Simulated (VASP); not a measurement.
Input of a VASP 6.6.1 run:

Contents of INCAR:

```
PREC = Accurate
ENCUT = 520
EDIFF = 1E-6
ISMEAR = 0
SIGMA = 0.15
LREAL = False
LASPH = True
NELM = 80
ALGO = Fast
ISIF = 2
LWAVE = False
LCHARG = False
GGA = PS
NBANDS = 24
```

The input KPOINTS:

```
Automatic mesh
0
Gamma
  14 14 14
```

POSCAR

```
AlNi3
1.0
   -0.1956823198      2.6430360529      2.6430360529
    2.6430360529     -0.1956823198      2.6430360529
    2.6430360529      2.6430360529     -0.1956823198
Al Ni
1 3
Direct
    0.5000000000      0.5000000000      0.5000000000
    0.2500000000      0.2500000000      0.2500000000
    0.0000000000      0.0000000000      0.0000000000
    0.7500000000      0.7500000000      0.7500000000
```

Potentials or basis: VASP PAW PBE potentials, release 64 (Al, Ni).

Command:

```bash
$ cat potpaw_PBE.64/Al/POTCAR potpaw_PBE.64/Ni/POTCAR > POTCAR
$ mpirun -np 1 vasp_std > vasp.out
```

Q: What does it give for the pressure?

A: 19.1 GPa.

Q: What does it give for the largest force?

A: 0.219 eV/Å.

Q: Predict the band gap on the k mesh.

A: Zero (an odd number of electrons rules out a gap without spin polarisation).

Forces in eV/Å, atoms in the order of the input:
```
Al   0.000  0.000  0.000
Ni   0.126  0.126  0.126
Ni   0.000  0.000  0.000
Ni  -0.126 -0.126 -0.126
```

Caveat: the cell stands under pressure; the PAW data sets were made with another functional, which shifts forces and pressure a little. Spin polarisation is off, so any magnetic state and its effect on volume and gap are missing.

The PBEsol single point behind this (4 atoms in its input) needed 2.9 min (wall time) on one MPI rank of Intel Xeon Platinum 8488C (Sapphire Rapids). The host was shared with other jobs.
